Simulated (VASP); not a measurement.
The system is AlGa.

```
Al Ga
1.0
     0.00000    2.53453    2.53453
     2.53453    0.00000    2.53453
     2.53453    2.53453    0.00000
Al Ga
1 1
Direct
  0.00000 0.00000 0.00000
  0.50000 0.50000 0.50000
```

The cell was generated, and may not be a known phase.

- Program: VASP 6.6.1
- Task: relaxation of cell and atoms
- Functional: PBE
- Potentials or basis: VASP PAW PBE potentials, release 64 (Al, Ga_d)
- Cutoff: 500 eV
- k mesh: 6 × 6 × 6
- Occupations: gaussian, width 0.1 eV
- Spin: no spin polarisation

At the start: pressure 15.0 GPa; volume 16.28 Å³/atom.

Problem. Where does the relaxation end?

Solution. Over 3 steps the energy falls by 127.2 meV/atom and the volume is 19.44 Å³/atom (+19.4 %); space group Fm-3m (No. 225, to 0.1 Å) before and after.

The path:
```
step  energy change (eV)  largest force (eV/Å)  pressure (GPa)  volume (Å³)
   1              0.0000                0.0000           15.03        32.56
   2             -0.2463                0.0000           -1.74        40.31
   3             -0.2543                0.0000            0.06        38.88
```

Final structure:
```xyz
2
Lattice="0.0000 2.6890 2.6890 2.6890 0.0000 2.6890 2.6890 2.6890 0.0000" Properties=species:S:1:pos:R:3 pbc="T T T"
Al    0.0000    0.0000    0.0000
Ga    2.6890    2.6890    2.6890
```

Caveat: the volume moved by over 15 % at a fixed basis, so the end points are rough.

Time and hardware: the PBE cell relaxation behind this (2 atoms in its input) took 21 s of wall time on one MPI rank of Intel Xeon (Emerald Rapids). The command was `mpirun -np 1 vasp_std > vasp.out`. The host was shared, so the time is rough.
